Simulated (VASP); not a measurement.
Input of a VASP 6.6.1 run:

The input INCAR:

```
PREC     = Accurate       # precision mode
ENCUT    = 520            # plane-wave cutoff, eV
EDIFF    = 1E-7           # SCF threshold, eV
ISMEAR   = 0              # smearing method
SIGMA    = 0.1            # smearing width, eV
LREAL    = False          # projectors in reciprocal space
LASPH    = True           # aspherical terms in the spheres
NELM     = 150            # most SCF steps
ALGO     = Normal         # electronic algorithm
ISIF     = 2              # what is computed and relaxed
LWAVE    = False          # write WAVECAR
LCHARG   = False          # write CHGCAR
ISPIN    = 2              # spin polarisation
MAGMOM   = -0.12 -0.12 -0.12 1.83 0 0 # initial moments
LORBIT   = 11             # projections on sites
LMAXMIX  = 4              # l up to which the mixer works
GGA      = PE             # functional
NBANDS   = 43             # bands
```

Contents of KPOINTS:

```
regular mesh
0
Gamma
  6 6 10
```

File POSCAR:

```
Sc3NbCl2
1.0
    6.5947188631      0.0000000000      0.0000000000
   -3.2973594316      5.7111940663      0.0000000000
    0.0000000000      0.0000000000      3.2937634862
Sc Nb Cl
3 1 2
Direct
    0.0000000000      0.5000000000      0.0000000000
    0.5000000000      0.0000000000      0.0000000000
    0.5000000000      0.5000000000      0.0000000000
    0.0000000000      0.0000000000      0.5000000000
    0.3333333333      0.6666666667      0.5000000000
    0.6666666667      0.3333333333      0.5000000000
```

Potentials or basis: VASP PAW PBE potentials, release 64 (Sc_sv, Nb_sv, Cl).

Command:

```sh
$ cat potpaw_PBE.64/Sc_sv/POTCAR potpaw_PBE.64/Nb_sv/POTCAR potpaw_PBE.64/Cl/POTCAR > POTCAR
$ mpirun -np 1 vasp_std > vasp.out
```

Task: What does it give for the site moments?

Result: Sc -0.15; Nb +1.26; Cl +0.03 μB.

Task: Predict the net moment.

Result: 1.45 μB per cell.

Task: What does it give for the pressure?

Result: 0.3 GPa.

Stress tensor (GPa, compression positive):
```
0.26 0.00 0.00
0.00 0.26 0.00
0.00 0.00 0.35
```

The PBE single point behind this (6 atoms in its input) needed 14 min (wall time) on one MPI rank of Intel Xeon Platinum 8488C (Sapphire Rapids). The host was shared with other jobs, which can slow a run.
